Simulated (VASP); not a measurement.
# Sm3F2 (P4/mmm) in VASP: relaxation of cell and atoms with PBE

Aim: the relaxation of cell and atoms of Sm3F2 with PBE.

All numbers are computed with VASP 6.6.1; they aren't measurements. Logs are shortened: lines on timing, memory, paths and dates and some standing lists are left out, and cuts for length are marked.

### Step 1. The cell of the first run

The structure is tetragonal, space group P4/mmm (No. 123). The conventional cell has a = 5.281 Å, b = 5.281 Å, c = 4.868 Å, α = 90.00°, β = 90.00°, γ = 90.00°. Within 3.5 Å of Sm (site symmetry mmm) lie 2 Sm at 2.64 Å and 4 F at 2.88 Å. Sm (site symmetry 4/mmm) has 4 Sm at 2.64 Å within 3.5 Å. F (site symmetry 4mm) has 2 F at 2.29 to 2.57 Å and 4 Sm at 2.88 Å within 3.0 Å.

The cell was generated, and may not be a known phase.

### Step 2. Relaxation of cell and atoms, PBE

Contents of INCAR:

```
  PREC = Accurate
  ENCUT = 600
  EDIFF = 1E-7
  ISMEAR = 0
  SIGMA = 0.1
  LREAL = F
  LASPH = T
  NELM = 200
  ALGO = Normal
  ISIF = 3
  LWAVE = F
  LCHARG = F
  GGA = PE
  IBRION = 2
  NSW = 100
  EDIFFG = -0.01
  GGA_COMPAT = F
  NELMIN = 4
  LMAXMIX = 6
```

Contents of KPOINTS:

```
regular mesh
0
Gamma
  8 8 8
```

Contents of POSCAR:

```
Sm3F2
1.0
    5.2811535654      0.0000000000      0.0000000000
    0.0000000000      5.2811535654      0.0000000000
    0.0000000000      0.0000000000      4.8677236112
Sm F
3 2
Direct
    0.5000000000      0.0000000000      0.5000000000
    0.0000000000      0.5000000000      0.5000000000
    0.5000000000      0.5000000000      0.5000000000
    0.0000000000      0.0000000000      0.2644683938
    0.0000000000      0.0000000000      0.7355316062
```

Potentials or basis: VASP PAW PBE potentials, release 64 (Sm_3, F), 4f in core.

The run is started by

```bash
$ cat potpaw_PBE.64/Sm_3/POTCAR potpaw_PBE.64/F/POTCAR > POTCAR
$ mpirun -np 1 vasp_std > vasp.out
```

OUTCAR:

```text
PREC = Accurate
   ENCUT = 600
   EDIFF = 1E-7
   ISMEAR = 0
   LREAL = F
   LASPH = T
   NELM = 200
   ISIF = 3
   GGA = PE
   IBRION = 2
   NSW = 100
   EDIFFG = -0.01
   NELMIN = 4

 ion  position               nearest neighbor table
   1  0.500  0.000  0.500-   3 2.64   3 2.64   2 3.73   2 3.73   2 3.73   2 3.73
   2  0.000  0.500  0.500-   3 2.64   3 2.64   1 3.73   1 3.73   1 3.73   1 3.73
   3  0.500  0.500  0.500-   1 2.64   2 2.64   1 2.64   2 2.64
   4  0.000  0.000  0.264-
   5  0.000  0.000  0.736-

  LATTYP: Found a simple tetragonal cell.
 ALAT       =     5.2811535654
 C/A-ratio  =     0.9217159757

  Lattice vectors:

 A1 = (   5.2811535654,   0.0000000000,   0.0000000000)
 A2 = (   0.0000000000,   5.2811535654,   0.0000000000)
 A3 = (   0.0000000000,   0.0000000000,   4.8677236112)

Analysis of symmetry for initial positions (statically):
=====================================================================
 Subroutine PRICEL returns:
 Original cell was already a primitive cell.

 Routine SETGRP: Setting up the symmetry group for a
 simple tetragonal supercell.

 Subroutine GETGRP returns: Found 16 space group operations
 (whereof 16 operations were pure point group operations)
 out of a pool of 16 trial point group operations.

The static configuration has the point symmetry D_4h.

Analysis of symmetry for dynamics (positions and initial velocities):
=====================================================================
 Subroutine PRICEL returns:
 Original cell was already a primitive cell.

 Routine SETGRP: Setting up the symmetry group for a
 simple tetragonal supercell.

 Subroutine GETGRP returns: Found 16 space group operations
 (whereof 16 operations were pure point group operations)
 out of a pool of 16 trial point group operations.

The dynamic configuration has the point symmetry D_4h.

 Subroutine INISYM returns: Found 16 space group operations
 (whereof 16 operations are pure point group operations),
 and found     1 'primitive' translations

----------------------------------------------------------------------------------------

                                     Primitive cell
[... 99 lines left out ...]
   EDIFFG = -.1E-01   stopping-criterion for IOM
   NSW    =    100    number of steps for IOM
   IBRION =      2    ionic relax: 0-MD 1-quasi-New 2-CG
   NFREE  =      1    steps in history (QN), initial steepest desc. (CG)
   ISIF   =      3    stress and relaxation
   ISYM   =      2    0-nonsym 1-usesym 2-fastsym
   POTIM  = 0.5000    time-step for ionic-motion
   TEBEG  =    0.0;   TEEND  =   0.0 temperature during run
   PSTRESS=    0.0 pullay stress
   NELECT =      47.0000    total number of electrons
   NUPDOWN=      -1.0000    fix difference up-down
   EMIN   =  10.00;   EMAX   =-10.00  energy-range for DOS
   EFERMI =   0.00;   METHOD = LEGACY
   ISMEAR =     0;   SIGMA  =   0.10  broadening in eV -4-tet -1-fermi 0-gaus
   EFERMI_NEDOS =   21; number of points for ismear=-14 and -15
   IALGO  =     38    algorithm
   IMIX   =      4    mixing-type and parameters
     AMIX     =   0.40;   BMIX     =  1.00
     AMIX_MAG =   1.60;   BMIX_MAG =  1.00
  volume/ion in A,a.u.               =      27.15       183.24
  Fermi-wavevector in a.u.,A,eV,Ry     =   1.149511  2.172260 17.978391  1.321374
  Thomas-Fermi vector in A             =   2.286180
   LORBIT       =      0    0 simple, 1 ext, 2 COOP (PROOUT), +10 PAW based schemes
   GGA     = PE    functional components
   LHFCALC =     F    Hartree Fock is set to
   AEXX    =    0.0000 exact exchange contribution
   IVDW    =     0    specifies the selected vdW correction
   LEPSILON=     F    determine dielectric tensor
   LRPA    =     F    only Hartree local field effects (RPA)
 conjugate gradient relaxation of ions
 non-spin polarized calculation
 Gauss-broadening in eV      SIGMA  =   0.10
  energy-cutoff  :      600.00
  volume of cell :      135.76
 maximum number of plane-waves:      4559
   NGX = 21   NGY = 21   NGZ = 19

--------------------------------------- Ionic step        1  -------------------------------------------

 number of electron      47.0000013 magnetization

 Free energy of the ion-electron system (eV)
  ---------------------------------------------------
  ext. energy  EPLUGINS =         0.00000000
  ---------------------------------------------------
  free energy    TOTEN  =       -19.76750320 eV

  energy without entropy =      -19.75023435  energy(sigma->0) =      -19.75886878

------------------------ aborting loop because EDIFF is reached ----------------------------------------

  FORCE on cell =-STRESS in cart. coord.  units (eV):
  Direction    XX          YY          ZZ          XY          YZ          ZX
  --------------------------------------------------------------------------------------
  -------------------------------------------------------------------------------------
  Total        3.1026057      3.1026057      0.0143498      0.0000000      0.0000000      0.0000000
  in kB       36.6145468     36.6145468      0.1693452      0.0000000      0.0000000      0.0000000
  external PRESSURE =      24.4661463 kB  Pullay stress =       0.0000000 kB
[... 143 lines left out ...]
--------------------------------------- Ionic step        5  -------------------------------------------

 number of electron      47.0000010 magnetization

 Free energy of the ion-electron system (eV)
  ---------------------------------------------------
  ext. energy  EPLUGINS =         0.00000000
  ---------------------------------------------------
  free energy    TOTEN  =       -19.83428749 eV

  energy without entropy =      -19.81574711  energy(sigma->0) =      -19.82501730

 E-fermi :   1.4327     XC(G=0):  -8.5820

 val. band max:        1.4254868372   @ k =   0.3750   0.3750   0.2500
 cond. band min:       1.4357293988   @ k =   0.5000   0.2500   0.2500
 fundamental gap:      0.0102425617
 Fermi energy:         1.4327320282

 k-point     1 :       0.0000    0.0000    0.0000
  band No.  band energies     occupation
      1     -40.2981      2.00000
      2     -40.0944      2.00000
      3     -38.7522      2.00000
      4     -21.3304      2.00000
      5     -21.3304      2.00000
      6     -20.7884      2.00000
[... 733 lines left out ...]
     27       2.9903      0.00000
     28       3.1174      0.00000

 [... further k-points ...]

------------------------ aborting loop because EDIFF is reached ----------------------------------------

  FORCE on cell =-STRESS in cart. coord.  units (eV):
  Direction    XX          YY          ZZ          XY          YZ          ZX
  --------------------------------------------------------------------------------------
  -------------------------------------------------------------------------------------
  Total        0.0086545      0.0086545      0.0076963      0.0000000      0.0000000      0.0000000
  in kB        0.0975880      0.0975880      0.0867840      0.0000000      0.0000000      0.0000000
  external PRESSURE =       0.0939867 kB  Pullay stress =       0.0000000 kB
[... 20 lines left out ...]
  FREE ENERGIE OF THE ION-ELECTRON SYSTEM (eV)
  ---------------------------------------------------
  free  energy   TOTEN  =       -19.8342874940 eV

  energy  without entropy=      -19.8157471079  energy(sigma->0) =      -19.82501730

 reached required accuracy - stopping structural energy minimisation
```

OSZICAR:

```text
N       E                     dE             d eps       ncg     rms          rms(c)
DAV:   1     0.518627457041E+03    0.51863E+03   -0.25994E+04  4200   0.171E+03
DAV:   2     0.125289340831E+02   -0.50610E+03   -0.49336E+03  4772   0.437E+02
[... 53 lines left out ...]
DAV:   1    -0.198345368254E+02   -0.37080E-03   -0.59059E-02  4224   0.160E+00    0.109E-01
DAV:   2    -0.198343644322E+02    0.17239E-03   -0.14594E-03  4624   0.247E-01    0.500E-02
DAV:   3    -0.198342926668E+02    0.71765E-04   -0.11369E-04  4872   0.700E-02    0.168E-02
DAV:   4    -0.198342868007E+02    0.58662E-05   -0.18127E-05  5412   0.278E-02    0.395E-03
DAV:   5    -0.198342872412E+02   -0.44052E-06   -0.11131E-06  4808   0.644E-03    0.132E-03
DAV:   6    -0.198342874064E+02   -0.16517E-06   -0.21282E-07  4000   0.257E-03    0.561E-04
DAV:   7    -0.198342874940E+02   -0.87616E-07   -0.22938E-08  2500   0.114E-03
   5 F= -.19834287E+02 E0= -.19825017E+02  d E =-.121522E-03
```

Run time: 15 min. Hardware: 1 thread of Intel Xeon Platinum 8488C (Sapphire Rapids), shared host; peak memory 0.48 GiB.

What came out:

* Free energy: -19.8343 eV
* Relaxed volume: 28.42 Å³/atom
* Relaxed cell: a = 5.401 Å, b = 5.401 Å, c = 4.871 Å, α = 90.00°, β = 90.00°, γ = 90.00°
* Space group after relaxing (to 0.1 Å): P4/mmm (No. 123)
* Energy gained by relaxing: 13.4 meV/atom
* Ionic steps: 5
* Pressure after relaxing: 0.0 GPa
* Largest force after relaxing: 0.008 eV/Å
* Band gap on the k mesh: zero (an odd number of electrons rules out a gap without spin polarisation)

Forces on the atoms (eV/Å):
```
Sm   0.000  0.000  0.000
Sm   0.000  0.000  0.000
Sm   0.000  0.000  0.000
F    0.000  0.000 -0.008
F    0.000  0.000  0.008
```

Step by step:
```
step  energy change (eV)  largest force (eV/Å)  pressure (GPa)  volume (Å³)
   1              0.0000                0.0081            2.45       135.76
   2             -0.0611                0.0492           -0.55       144.03
   3             -0.0667                0.0376            0.02       142.02
   4             -0.0667                0.0383           -0.02       142.14
   5             -0.0668                0.0083            0.01       142.09
```

Final structure:
```
Sm F
1.0
     5.40100    0.00000    0.00000
     0.00000    5.40100    0.00000
     0.00000    0.00000    4.87087
Sm F
3 2
Direct
  0.50000 0.00000 0.50000
  0.00000 0.50000 0.50000
  0.50000 0.50000 0.50000
  0.00000 0.00000 0.26404
  0.00000 0.00000 0.73596
```

Caveat: spin-orbit coupling is left out, which moves the levels of the heavy elements; the 4f electrons are frozen in the core, so they carry no moment and show no levels; the run has no spin polarisation. With open d or f shells a metallic result of PBE can be an artefact of self-interaction; +U or a hybrid may open a gap.
